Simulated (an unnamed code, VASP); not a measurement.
Two plane-wave programs on AlFe3

```xyz
4
Lattice="0.0000 2.8901 2.8901 2.8901 0.0000 2.8901 2.8901 2.8901 0.0000" Properties=species:S:1:pos:R:3 pbc="T T T"
Al    0.0000    0.0000    0.0000
Fe    2.8901    2.8901    2.8901
Fe    1.4451    1.4451    1.4451
Fe    4.3352    4.3352    4.3352
```

Alike in both runs: task single point; functional r2SCAN; k mesh 12 × 12 × 12; occupations gaussian, width 0.05 eV; collinear spin.

```csv
,VASP,unnamed code
version,VASP 6.6.1,unnamed code
potentials or method,"VASP PAW PBE potentials, release 64 (Al, Fe)","scalar-relativistic, plane waves, PAW"
plane-wave cutoff (eV),520,500
valence electrons in the cell,27,51
```

|  | VASP | unnamed code | unnamed code less VASP |
| --- | --- | --- | --- |
| gap on the k mesh at the Fermi level (eV) | none | none | - |
| pressure (GPa) | 1.4 | 1.6 | +0.22 |
| net moment per atom (μB) | 0.47 | 0.48 | +0.003 |
| size of the moment on the site where the two differ most (μB) | 2.58 | 2.50 | -0.082 |

VASP's potentials were made for PBE, not for r2SCAN. Site moments also hang on the region over which each program counts them. A gap of «none» marks a metal or a gap that the smearing closes. The functional is the same, so the differences come from potentials, cutoffs and numerics. VASP's potentials hold 27 valence electrons a cell and the unnamed code's 51, so a difference there can come from the potentials and not from the codes. The unnamed code's warnings: stability check not made.

Time and hardware:

|  | VASP | unnamed code |
| --- | --- | --- |
| wall time | not given | 37 s |
| run on | 1 core | 4 threads |
| processor | Intel Xeon 6975P-C (Granite Rapids) | Intel Xeon at 2.5 GHz (Skylake/Cascade Lake) |
| launch command | `mpirun -np 1 vasp_std > vasp.out` | `dft run input.yaml --threads 4 --pin off --max-ram 10240MiB --backend cpu --events-out ev --progress --plain --runs-dir out` |

Each run was timed once on a shared host, so it is rough. A time includes anything else that the run computed. The unnamed code was a development build.
